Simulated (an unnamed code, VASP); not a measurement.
**One calculation of AlP, two programs**

File INCAR:

```
SYSTEM = AlP
ALGO     = Normal         ! electronic algorithm
EDIFF    = 1E-7           ! SCF threshold, eV
EDIFFG   = -0.005         ! ionic threshold
ENCUT    = 500            ! plane-wave cutoff, eV
GGA      = CA             ! functional
GGA_COMPAT= .FALSE.      
IBRION   = 2              ! ionic algorithm
ISIF     = 3              ! what is computed and relaxed
ISMEAR   = -1             ! smearing method
LASPH    = .TRUE.         ! aspherical terms in the spheres
LCHARG   = .FALSE.        ! write CHGCAR
LREAL    = .FALSE.        ! projectors in reciprocal space
LWAVE    = .FALSE.        ! write WAVECAR
NELM     = 120            ! most SCF steps
NELMIN   = 4            
NSW      = 80             ! ionic steps
PREC     = Accurate       ! precision mode
SIGMA    = 0.05           ! smearing width, eV
```

The input KPOINTS:

```
k-points
0
G
  8 8 8
  0 0 0
```

Contents of POSCAR:

```
AlP
1.0
    0.0000000000      2.7255000000      2.7255000000
    2.7255000000      0.0000000000      2.7255000000
    2.7255000000      2.7255000000      0.0000000000
P Al
1 1
Direct
    0.7500000000      0.7500000000      0.7500000000
    0.0000000000      0.0000000000      0.0000000000
```

input.yaml

```yaml
crystal:
  lattice:
    - [0.0, 2.7255, 2.7255]
    - [2.7255, 0.0, 2.7255]
    - [2.7255, 2.7255, 0.0]
  atoms:
    - { symbol: P, position: [0.75, 0.75, 0.75] }
    - { symbol: Al, position: [0.0, 0.0, 0.0] }
kpoints:
  mp_grid: { grid: [8, 8, 8] }
scf:
  occupations: { method: fermi_dirac, width: 0.05 }
hamiltonian:
  xc: lda
  pseudopotentials: { kind: all_electron, lapw: { basis_error: 0.001 } }
output:
  forces: true
  stress: true
relax:
  f_tol: 0.005
  max_steps: 60
  cell: {}
```

Alike in both runs: task relaxation of cell and atoms; functional LDA; k mesh 8 × 8 × 8; occupations fermi-dirac, width 0.05 eV; no spin polarisation.

|  | VASP | unnamed code |
| --- | --- | --- |
| version | VASP 6.6.1 | unnamed code |
| potentials or method | VASP PAW LDA potentials, release 64 (P, Al), cutoff 500 eV | all-electron LAPW, scalar-relativistic |

|  | VASP | unnamed code | unnamed code less VASP |
| --- | --- | --- | --- |
| relaxed volume (Å³/atom) | 20.07 | 20.05 | -0.019 |
| relaxed cell length with the largest relative difference (Å) | 3.843 | 3.842 | -0.0012 |

LDA's correlation is that of Perdew and Zunger in VASP and of Perdew and Wang (1992) in the unnamed code. The unnamed code ran all-electron here, and VASP with PAW potentials.

Run times:

- unnamed code: 25 s of wall time on 1 thread of an Intel Xeon at 2.5 GHz (Skylake/Cascade Lake), started by `dft run input.yaml --threads 1 --pin off --max-ram 3072MiB --backend cpu --events-out ev --progress --plain --runs-dir out`.

Each time is that of a single run on a shared host, so it is rough. The unnamed code's time covers its whole relaxation, of 4 steps. The unnamed code was a development build.
